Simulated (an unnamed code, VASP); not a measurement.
## InP: VASP beside the unnamed code

The input POSCAR:

```
InP
1.0
    0.0000000000      2.6723043826      2.6723043826
    2.6723043826      0.0000000000      2.6723043826
    2.6723043826      2.6723043826      0.0000000000
In P
1 1
Direct
    0.0000000000      0.0000000000      0.0000000000
    0.5000000000      0.5000000000      0.5000000000
```

Contents of INCAR.step1:

```
SYSTEM = InP
ALGO = Normal ; EDIFF = 1E-4
ENCUT = 520 ; GGA = PE
ISMEAR = 0 ; LASPH = .True.
LCHARG = .False. ; LREAL = .False.
LWAVE = .True. ; NBANDS = 16
NELM = 80 ; PREC = Accurate
SIGMA = 0.05
```

Contents of INCAR.step2:

```
SYSTEM = InP
ALGO = Normal ; EDIFF = 1E-7
ENCUT = 520 ; ISIF = 2
ISMEAR = 0 ; ISTART = 1
LASPH = .True. ; LCHARG = .True.
LELF = .True. ; LMIXTAU = .True.
LREAL = .False. ; LVHAR = .True.
LWAVE = .False. ; METAGGA = R2SCAN
NBANDS = 16 ; NELM = 80
PREC = Accurate ; SIGMA = 0.05
```

Contents of KPOINTS:

```
k-points
0
Gamma
  14 14 14
  0 0 0
```

Input for the unnamed code:

```yaml
crystal:
  lattice:
    - [0.0, 2.6723043826, 2.6723043826]
    - [2.6723043826, 0.0, 2.6723043826]
    - [2.6723043826, 2.6723043826, 0.0]
  atoms:
    - { symbol: In, position: [0.0, 0.0, 0.0] }
    - { symbol: P, position: [0.5, 0.5, 0.5] }
basis:
  ecutwfc: 500
  ecutrho_ratio: 4
kpoints:
  mp_grid: { grid: [14, 14, 14] }
hamiltonian:
  xc: r2scan
scf:
  occupations: { method: gaussian, width: 0.05 }
output:
  forces: true
  stress: true
  eigenvalues: true
```

Alike in both runs: task single point; functional r2SCAN; k mesh 14 × 14 × 14; occupations gaussian, width 0.05 eV; no spin polarisation.

```csv
,VASP,unnamed code
version,VASP 6.6.1,unnamed code
potentials or method,"VASP PAW PBE potentials, release 64 (In_d, P)","scalar-relativistic, plane waves, PAW"
plane-wave cutoff (eV),520,500
valence electrons in the cell,18,18
```

|  | VASP | unnamed code | unnamed code less VASP |
| --- | --- | --- | --- |
| gap on the k mesh at the Fermi level (eV) | none | none | - |
| pressure (GPa) | 8.6 | 8.6 | -0.04 |

VASP's potentials were made for PBE, not for r2SCAN. A gap of «none» marks a metal or a gap that the smearing closes.

Cost of the runs:

|  | VASP | unnamed code |
| --- | --- | --- |
| wall time | not given | 6.8 s |
| run on | 1 core | 1 thread |
| processor | Intel Xeon 6975P-C (Granite Rapids) | Intel Xeon at 2.7 GHz |
| launch command | `mpirun -np 1 vasp_std > vasp.out` | `dft run input.yaml --threads 1 --pin off --max-ram 2560MiB --backend cpu --events-out ev --progress --plain --runs-dir out` |

Each run was timed once on a host shared with other jobs, which can slow it. A run may also have computed things that aren't shown. The unnamed code was a development build.
